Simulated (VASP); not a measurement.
# Cs3LuO3 in VASP: a series of runs

The runs below take Cs3LuO3 through single point, with PBE.

Program: VASP 6.6.1. These are calculated values, not measurements. Logs are shortened: lines on timing, memory, paths and dates and some standing lists are left out, and cuts for length are marked.

## 1. The cell of the first run

It takes space group P-62m (No. 189, hexagonal). Conventional cell: a = 7.480 Å, b = 7.480 Å, c = 4.167 Å, α = 90.00°, β = 90.00°, γ = 120.00°. Within 4.0 Å of Cs (site symmetry m2m) lie 6 O at 3.00 to 3.75 Å and 4 Cs at 3.74 Å. Lu (site symmetry -62m) has 2 O at 2.08 Å within 2.8 Å. O (site symmetry -6) has 6 Cs at 3.00 Å within 4.0 Å. Within 2.8 Å of O (site symmetry -62m) lie 2 Lu at 2.08 Å.

The cell was generated, and may not be a known phase.

## 2. Single point, PBE

File INCAR:

```
ALGO = Normal
EDIFF = 1E-6
ENCUT = 600
GGA = PE
GGA_COMPAT = False
ISIF = 2
ISMEAR = 0
LASPH = True
LCHARG = True
LELF = True
LREAL = False
LVHAR = True
LWAVE = False
NBANDS = 44
NELM = 120
PREC = Accurate
SIGMA = 0.15
```

File KPOINTS:

```
k-points
0
Gamma
  2 2 2
```

File POSCAR:

```
Cs3LuO3
1.0
    7.4799686163      0.0000000000      0.0000000000
   -3.7399843082      6.4778428413      0.0000000000
    0.0000000000      0.0000000000      4.1673812692
Cs Lu O
3 1 3
Direct
    0.5010824986      0.0000000000      0.0000000000
    0.0000000000      0.5010824986      0.0000000000
    0.4989175014      0.4989175014      0.0000000000
    0.0000000000      0.0000000000      0.5000000000
    0.3333333333      0.6666666667      0.5000000000
    0.6666666667      0.3333333333      0.5000000000
    0.0000000000      0.0000000000      0.0000000000
```

Potentials or basis: VASP PAW PBE potentials, release 64 (Cs_sv, Lu, O).

Command:

```sh
$ cat potpaw_PBE.64/Cs_sv/POTCAR potpaw_PBE.64/Lu/POTCAR potpaw_PBE.64/O/POTCAR > POTCAR
$ mpirun -np 1 vasp_std > vasp.out
```

OUTCAR:

```text
EDIFF = 1E-6
   ENCUT = 600
   GGA = PE
   ISIF = 2
   ISMEAR = 0
   LASPH = True
   LREAL = False
   NELM = 120
   PREC = Accurate

 ion  position               nearest neighbor table
   1  0.501  0.000  0.000-
   2  0.000  0.501  0.000-
   3  0.499  0.499  0.000-
   4  0.000  0.000  0.500-   7 2.08   7 2.08
   5  0.333  0.667  0.500-
   6  0.667  0.333  0.500-
   7  0.000  0.000  0.000-   4 2.08   4 2.08

  LATTYP: Found a hexagonal cell.
 ALAT       =     7.4799686163
 C/A-ratio  =     0.5571388709

  Lattice vectors:

 A1 = (   7.4799686163,   0.0000000000,   0.0000000000)
 A2 = (  -3.7399843082,   6.4778428413,   0.0000000000)
 A3 = (   0.0000000000,   0.0000000000,   4.1673812692)

Analysis of symmetry for initial positions (statically):
=====================================================================
 Subroutine PRICEL returns:
 Original cell was already a primitive cell.

 Routine SETGRP: Setting up the symmetry group for a
 hexagonal supercell.

 Subroutine GETGRP returns: Found 12 space group operations
 (whereof 12 operations were pure point group operations)
 out of a pool of 24 trial point group operations.

The static configuration has the point symmetry D_3h.

Analysis of symmetry for dynamics (positions and initial velocities):
=====================================================================
 Subroutine PRICEL returns:
 Original cell was already a primitive cell.

 Routine SETGRP: Setting up the symmetry group for a
 hexagonal supercell.

 Subroutine GETGRP returns: Found 12 space group operations
 (whereof 12 operations were pure point group operations)
 out of a pool of 24 trial point group operations.

The dynamic configuration has the point symmetry D_3h.

 Subroutine INISYM returns: Found 12 space group operations
 (whereof 12 operations are pure point group operations),
 and found     1 'primitive' translations

----------------------------------------------------------------------------------------

                                     Primitive cell

[... 76 lines left out ...]
   LASPH  =      T    aspherical Exc in radial PAW
   ENCUT  =  600.0 eV  44.10 Ry    6.64 a.u.  14.94 14.94  8.32*2*pi/ulx,y,z
   NELM   =    120;   NELMIN=  2; NELMDL= -5     # of ELM steps
   EDIFF  = 0.1E-05   stopping-criterion for ELM
   LREAL  =      F    real-space projection
   EDIFFG = 0.1E-04   stopping-criterion for IOM
   NSW    =      0    number of steps for IOM
   IBRION =     -1    ionic relax: 0-MD 1-quasi-New 2-CG
   NFREE  =      0    steps in history (QN), initial steepest desc. (CG)
   ISIF   =      2    stress and relaxation
   ISYM   =      2    0-nonsym 1-usesym 2-fastsym
   POTIM  = 0.5000    time-step for ionic-motion
   TEBEG  =    0.0;   TEEND  =   0.0 temperature during run
   PSTRESS=    0.0 pullay stress
   NELECT =      70.0000    total number of electrons
   NUPDOWN=      -1.0000    fix difference up-down
   EMIN   =  10.00;   EMAX   =-10.00  energy-range for DOS
   EFERMI =   0.00;   METHOD = LEGACY
   ISMEAR =     0;   SIGMA  =   0.15  broadening in eV -4-tet -1-fermi 0-gaus
   EFERMI_NEDOS =   21; number of points for ismear=-14 and -15
   IALGO  =     38    algorithm
   IMIX   =      4    mixing-type and parameters
     AMIX     =   0.40;   BMIX     =  1.00
     AMIX_MAG =   1.60;   BMIX_MAG =  1.00
  volume/ion in A,a.u.               =      28.85       194.67
  Fermi-wavevector in a.u.,A,eV,Ry     =   1.150031  2.173244 17.994688  1.322572
  Thomas-Fermi vector in A             =   2.286698
   LORBIT       =      0    0 simple, 1 ext, 2 COOP (PROOUT), +10 PAW based schemes
   GGA     = PE    functional components
   LHFCALC =     F    Hartree Fock is set to
   AEXX    =    0.0000 exact exchange contribution
   IVDW    =     0    specifies the selected vdW correction
   LEPSILON=     F    determine dielectric tensor
   LRPA    =     F    only Hartree local field effects (RPA)
 non-spin polarized calculation
 Gauss-broadening in eV      SIGMA  =   0.15
  energy-cutoff  :      600.00
  volume of cell :      201.93
 maximum number of plane-waves:      6760
 NGX is ok and might be reduce to    60

 number of electron      70.0000018 magnetization

 Free energy of the ion-electron system (eV)
  ---------------------------------------------------
  ext. energy  EPLUGINS =         0.00000000
  ---------------------------------------------------
  free energy    TOTEN  =       -29.07122561 eV

  energy without entropy =      -29.01348808  energy(sigma->0) =      -29.04235685

 E-fermi :   1.3522     XC(G=0):  -8.6318

 val. band max:        1.2676453931   @ k =   0.0000   0.0000   0.0000
 cond. band min:       1.4423811258   @ k =   0.5000   0.0000   0.0000
 fundamental gap:      0.1747357328
 Fermi energy:         1.3521590817

 k-point     1 :       0.0000    0.0000    0.0000
  band No.  band energies     occupation
      1     -56.1153      2.00000
      2     -27.0049      2.00000
      3     -27.0049      2.00000
      4     -26.4559      2.00000
      5     -19.7321      2.00000
      6     -19.4068      2.00000
[... 177 lines left out ...]
     43       5.8407      0.00000
     44       6.4266      0.00000

------------------------ aborting loop because EDIFF is reached ----------------------------------------

  FORCE on cell =-STRESS in cart. coord.  units (eV):
  Direction    XX          YY          ZZ          XY          YZ          ZX
  --------------------------------------------------------------------------------------
  -------------------------------------------------------------------------------------
  Total        0.2460308      0.2460308      0.8134949     -0.0000000     -0.0000000      0.0000000
  in kB        1.9521208      1.9521208      6.4546398     -0.0000000     -0.0000000      0.0000000
  external PRESSURE =       3.4529605 kB  Pullay stress =       0.0000000 kB

 VOLUME and BASIS-vectors are now :
 -----------------------------------------------------------------------------
  energy-cutoff  :      600.00
  volume of cell :      201.93
      direct lattice vectors                 reciprocal lattice vectors
     7.479968616  0.000000000  0.000000000     0.133690400  0.077186189  0.000000000
    -3.739984308  6.477842841  0.000000000     0.000000000  0.154372377  0.000000000
     0.000000000  0.000000000  4.167381269     0.000000000  0.000000000  0.239958846

 POSITION                                       TOTAL-FORCE (eV/Angst)
 -----------------------------------------------------------------------------------
      3.74808      0.00000      0.00000        -0.003619      0.000000     -0.000000
     -1.87404      3.24593      0.00000         0.001809     -0.003134     -0.000000
      1.86594      3.23191      0.00000         0.001809      0.003134     -0.000000
      0.00000      0.00000      2.08369        -0.000000      0.000000      0.000000
     -0.00000      4.31856      2.08369        -0.000000      0.000000      0.000000
      3.73998      2.15928      2.08369        -0.000000      0.000000      0.000000
      0.00000      0.00000      0.00000        -0.000000      0.000000      0.000000
 -----------------------------------------------------------------------------------
    total drift:                                0.000000      0.000000     -0.000000

  FREE ENERGIE OF THE ION-ELECTRON SYSTEM (eV)
  ---------------------------------------------------
  free  energy   TOTEN  =       -29.0712256071 eV

  energy  without entropy=      -29.0134880843  energy(sigma->0) =      -29.04235685
```

OSZICAR:

```text
N       E                     dE             d eps       ncg     rms          rms(c)
DAV:   1     0.717699519822E+03    0.71770E+03   -0.31618E+04   520   0.369E+03
DAV:   2     0.809345121978E+02   -0.63677E+03   -0.60854E+03   512   0.774E+02
DAV:   3    -0.353499620011E+02   -0.11628E+03   -0.11105E+03   480   0.173E+02
DAV:   4    -0.436452474602E+02   -0.82953E+01   -0.82180E+01   496   0.438E+01
DAV:   5    -0.439928847459E+02   -0.34764E+00   -0.34742E+00   540   0.758E+00    0.203E+01
DAV:   6    -0.308442858128E+02    0.13149E+02   -0.73121E+01   460   0.526E+01    0.139E+01
DAV:   7    -0.303246550744E+02    0.51963E+00   -0.24429E+01   408   0.154E+01    0.661E+00
DAV:   8    -0.296054153899E+02    0.71924E+00   -0.14101E+00   424   0.394E+00    0.411E+00
DAV:   9    -0.293291629859E+02    0.27625E+00   -0.31059E+00   480   0.728E+00    0.538E+00
DAV:  10    -0.290784007634E+02    0.25076E+00   -0.15948E+00   484   0.437E+00    0.903E-01
DAV:  11    -0.290681864826E+02    0.10214E-01   -0.50596E-02   504   0.134E+00    0.509E-01
DAV:  12    -0.290715795872E+02   -0.33931E-02   -0.15697E-02   448   0.505E-01    0.291E-01
DAV:  13    -0.290713214969E+02    0.25809E-03   -0.37050E-03   464   0.387E-01    0.102E-01
DAV:  14    -0.290714814172E+02   -0.15992E-03   -0.18388E-03   464   0.176E-01    0.161E-01
DAV:  15    -0.290712217589E+02    0.25966E-03   -0.49449E-04   464   0.108E-01    0.138E-02
DAV:  16    -0.290712270688E+02   -0.53099E-05   -0.44012E-05   452   0.244E-02    0.197E-02
DAV:  17    -0.290712258169E+02    0.12519E-05   -0.27172E-05   444   0.289E-02    0.974E-03
DAV:  18    -0.290712256071E+02    0.20976E-06   -0.78951E-06   352   0.143E-02
   1 F= -.29071226E+02 E0= -.29042357E+02  d E =-.577375E-01
```

stdout:

```text
POSCAR found type information on POSCAR CsLuO
 POSCAR found :  3 types and       7 ions
 scaLAPACK will be used
 LDA part: xc-table for (Slater+PW92), standard interpolation
 POSCAR, INCAR and KPOINTS ok, starting setup
 FFT: planning ... GRIDC
 FFT: planning ... GRID_SOFT
 FFT: planning ... GRID
 WAVECAR not read
 entering main loop
```

Wall time 48 s (1 thread of Intel Xeon 8481C, shared host); peak memory 0.36 GiB.

Results:

| Item | Value |
| --- | --- |
| Free energy | -29.0712 eV |
| Pressure | 0.3 GPa |
| Largest force | 0.004 eV/Å |
| Band gap on the k mesh | zero (bands 35 and 36 overlap by 0.25 eV) |

Forces on the atoms (eV/Å):
```
Cs  -0.004  0.000  0.000
Cs   0.002 -0.003  0.000
Cs   0.002  0.003  0.000
Lu   0.000  0.000  0.000
O    0.000  0.000  0.000
O    0.000  0.000  0.000
O    0.000  0.000  0.000
```

Caveat: the k points lie up to 0.75 Å⁻¹ apart; semilocal functionals underestimate gaps, and a narrow one can read as zero; spin-orbit coupling is left out, which moves the levels of the heavy elements.

## 3. Single point, PBE

This run uses another cell than the first one, of 28.30 Å³/atom.

File INCAR:

```
SYSTEM = Cs3LuO3
  PREC = Accurate
  ENCUT = 600
  EDIFF = 1E-6
  ISMEAR = 0
  SIGMA = 0.15
  LREAL = .FALSE.
  LASPH = .TRUE.
  NELM = 120
  ALGO = Normal
  ISIF = 2
  LWAVE = .FALSE.
  LCHARG = .FALSE.
  GGA = PE
  NBANDS = 44
  GGA_COMPAT = .FALSE.
```

File KPOINTS:

```
regular mesh
0
G
  2 2 2
  0 0 0
```

File POSCAR:

```
Cs3LuO3
1.0
    7.4046105785      0.0000000000      0.0000000000
   -3.7023052892      6.4125808661      0.0000000000
    0.0000000000      0.0000000000      4.1727393344
Cs Lu O
3 1 3
Direct
    0.4992767904      0.0000000000      0.5000000000
    0.0000000000      0.4992767904      0.5000000000
    0.5007232096      0.5007232096      0.5000000000
    0.0000000000      0.0000000000      0.0000000000
    0.3333333333      0.6666666667      0.0000000000
    0.6666666667      0.3333333333      0.0000000000
    0.0000000000      0.0000000000      0.5000000000
```

Potentials or basis: VASP PAW PBE potentials, release 64 (Cs_sv, Lu, O).

Command:

```sh
$ cat potpaw_PBE.64/Cs_sv/POTCAR potpaw_PBE.64/Lu/POTCAR potpaw_PBE.64/O/POTCAR > POTCAR
$ mpirun -np 1 vasp_std > vasp.out
```

Run time: 82 s. Hardware: 1 thread of Intel Xeon 8481C, shared host; peak memory 0.36 GiB.

It converged, with:

- Free energy: -29.0624 eV
- Pressure: 0.6 GPa
- Band gap on the k mesh: zero (bands 35 and 36 overlap by 0.26 eV)

Forces in eV/Å, atoms in the order of the input:
```
Cs   0.002  0.000  0.000
Cs  -0.001  0.002  0.000
Cs  -0.001 -0.002  0.000
Lu   0.000  0.000  0.000
O    0.000  0.000  0.000
O    0.000  0.000  0.000
O    0.000  0.000  0.000
```

Stress tensor (GPa, compression positive):
```
0.52 0.00 0.00
0.00 0.52 0.00
0.00 0.00 0.78
```

Levels at points of the mesh, in eV from the Fermi level:
```csv
k point,band 31,band 32,band 33,band 34,band 35,band 36,band 37,band 38,band 39,band 40
"(0.00, 0.00, 0.00)",-1.11,-1.09,-1.02,-0.27,-0.27,-0.09,1.39,1.39,2.25,2.25
"(0.50, 0.00, 0.00)",-0.97,-0.75,-0.61,-0.42,-0.30,0.11,1.42,1.70,2.33,2.47
"(0.00, 0.00, 0.50)",-1.10,-1.10,-0.16,-0.16,0.16,0.23,1.86,1.86,2.56,2.56
"(0.50, 0.00, 0.50)",-0.95,-0.64,-0.59,-0.31,-0.15,0.31,1.58,1.70,2.91,3.87
```

Caveat: the k points lie up to 0.75 Å⁻¹ apart; semilocal functionals underestimate gaps, and a narrow one can read as zero; spin-orbit coupling is left out, which moves the levels of the heavy elements.

## 4. Single point, PBE

This run uses another cell than the first one, of 32.74 Å³/atom.

File INCAR:

```
SYSTEM = Cs3LuO3
ALGO = Normal ; EDIFF = 1E-6
ENCUT = 600 ; GGA = PE
GGA_COMPAT = .False. ; ISIF = 2
ISMEAR = 0 ; LASPH = .True.
LCHARG = .True. ; LELF = .True.
LREAL = .False. ; LVHAR = .True.
LWAVE = .False. ; NBANDS = 44
NELM = 120 ; PREC = Accurate
SIGMA = 0.15
```

File KPOINTS:

```
k-points
0
Gamma
  2 2 3
  0 0 0
```

File POSCAR:

```
Cs3LuO3
1.0
    7.4424905723     -0.0000000029      0.0000000000
   -3.7212452836      6.4453859044      0.0000000000
    0.0000000000      0.0000000000      4.7781483518
Cs Lu O
3 1 3
Direct
    0.5000000000      0.0000000000      0.0000000000
    0.0000000000      0.5000000000      0.0000000000
    0.5000000000      0.5000000000      0.0000000000
    0.0000000000      0.0000000000      0.5000000000
    0.5000000000      0.0000000000      0.5000000000
    0.0000000000      0.5000000000      0.5000000000
    0.5000000000      0.5000000000      0.5000000000
```

Potentials or basis: VASP PAW PBE potentials, release 64 (Cs_sv, Lu, O).

Command:

```sh
$ cat potpaw_PBE.64/Cs_sv/POTCAR potpaw_PBE.64/Lu/POTCAR potpaw_PBE.64/O/POTCAR > POTCAR
$ mpirun -np 1 vasp_std > vasp.out
```

OUTCAR:

```text
SYSTEM = Cs3LuO3
   EDIFF = 1E-6
   ENCUT = 600
   GGA = PE
   ISIF = 2
   ISMEAR = 0
   LASPH = .True.
   LREAL = .False.
   NELM = 120
   PREC = Accurate

 ion  position               nearest neighbor table
   1  0.500  0.000  0.000-   5 2.39   5 2.39
   2  0.000  0.500  0.000-   6 2.39   6 2.39
   3  0.500  0.500  0.000-   7 2.39   7 2.39
   4  0.000  0.000  0.500-
   5  0.500  0.000  0.500-   1 2.39   1 2.39
   6  0.000  0.500  0.500-   2 2.39   2 2.39
   7  0.500  0.500  0.500-   3 2.39   3 2.39

  LATTYP: Found a hexagonal cell.
[... 373 lines left out ...]
  -------------------------------------------------------------------------------------
  Total       -0.9292025     -0.9292025      2.0493299     -0.0000000     -0.0000000     -0.0000000
  in kB       -6.4952234     -6.4952234     14.3250325     -0.0000000     -0.0000000     -0.0000000
  external PRESSURE =       0.4448619 kB  Pullay stress =       0.0000000 kB

 VOLUME and BASIS-vectors are now :
 -----------------------------------------------------------------------------
  energy-cutoff  :      600.00
  volume of cell :      229.21
      direct lattice vectors                 reciprocal lattice vectors
     7.442490572 -0.000000003  0.000000000     0.134363623  0.077574874  0.000000000
    -3.721245284  6.445385904  0.000000000     0.000000000  0.155149748  0.000000000
     0.000000000  0.000000000  4.778148352     0.000000000  0.000000000  0.209286093

 POSITION                                       TOTAL-FORCE (eV/Angst)
 -----------------------------------------------------------------------------------
      3.72125     -0.00000      0.00000        -0.000000      0.000000      0.000000
     -1.86062      3.22269      0.00000         0.000000      0.000000      0.000000
      1.86062      3.22269      0.00000        -0.000000      0.000000      0.000000
      0.00000      0.00000      2.38907         0.000000      0.000000      0.000000
      3.72125     -0.00000      2.38907        -0.000000      0.000000      0.000000
     -1.86062      3.22269      2.38907         0.000000      0.000000      0.000000
      1.86062      3.22269      2.38907        -0.000000      0.000000      0.000000
 -----------------------------------------------------------------------------------
    total drift:                                0.000000     -0.000000     -0.000000

  FREE ENERGIE OF THE ION-ELECTRON SYSTEM (eV)
  ---------------------------------------------------
  free  energy   TOTEN  =       -21.7998354879 eV

  energy  without entropy=      -21.7968421842  energy(sigma->0) =      -21.79833884
```

OSZICAR:

```text
N       E                     dE             d eps       ncg     rms          rms(c)
DAV:   1     0.747828588463E+03    0.74783E+03   -0.31500E+04   520   0.344E+03
DAV:   2     0.101527374602E+03   -0.64630E+03   -0.61507E+03   492   0.761E+02
DAV:   3    -0.284446363549E+02   -0.12997E+03   -0.12720E+03   464   0.175E+02
[... 15 lines left out ...]
DAV:  19    -0.217998380914E+02    0.11118E-04   -0.38385E-05   448   0.382E-02    0.168E-02
DAV:  20    -0.217998498067E+02   -0.11715E-04   -0.15399E-05   396   0.164E-02    0.240E-02
DAV:  21    -0.217998433377E+02    0.64690E-05   -0.24195E-06   336   0.899E-03    0.195E-02
DAV:  22    -0.217998362104E+02    0.71273E-05   -0.76059E-06   380   0.103E-02    0.100E-02
DAV:  23    -0.217998354879E+02    0.72252E-06   -0.63680E-07   228   0.329E-03
   1 F= -.21799835E+02 E0= -.21798339E+02  d E =-.299330E-02
```

It took 1.9 min on 1 thread of Intel Xeon 8481C, shared host; peak memory 0.39 GiB.

Results:

```
Free energy            : -21.7998 eV
Pressure               : 0.0 GPa
Band gap on the k mesh : zero (bands 35 and 36 overlap by 1.57 eV)
```

Caveat: the k points lie up to 0.49 Å⁻¹ apart, too coarse for converged energies and pressures of a metal; spin-orbit coupling is left out, which moves the levels of the heavy elements.

## 5. Overview

```tsv
cell	k mesh	gap on the mesh (eV)	pressure (GPa)
a = 7.480, b = 7.480, c = 4.167 Å, angles 90.0, 90.0, 120.0°, 7 atoms, atomic positions A	2 × 2 × 2	none	0.3
a = 7.405, b = 7.405, c = 4.173 Å, angles 90.0, 90.0, 120.0°, 7 atoms, atomic positions B	2 × 2 × 2	none	0.6
a = 7.442, b = 7.442, c = 4.778 Å, angles 90.0, 90.0, 120.0°, 7 atoms, atomic positions C	2 × 2 × 3	none	0.0
```

Alike in all rows: task single point; level PBE; potentials or basis VASP PAW PBE potentials, release 64 (Cs_sv, Lu, O); no spin polarisation; cutoff (eV) 600; smearing gaussian 0.15 eV.

Caveats: all runs use coarse meshes; spin-orbit coupling is left out, which moves the levels of the heavy elements; semilocal functionals underestimate gaps, and a narrow one can read as zero (at least some runs).

Absolute energies hang on the potentials; compare differences alone.

The gap in the log of VASP goes by the Fermi energy; the results here count the filled bands.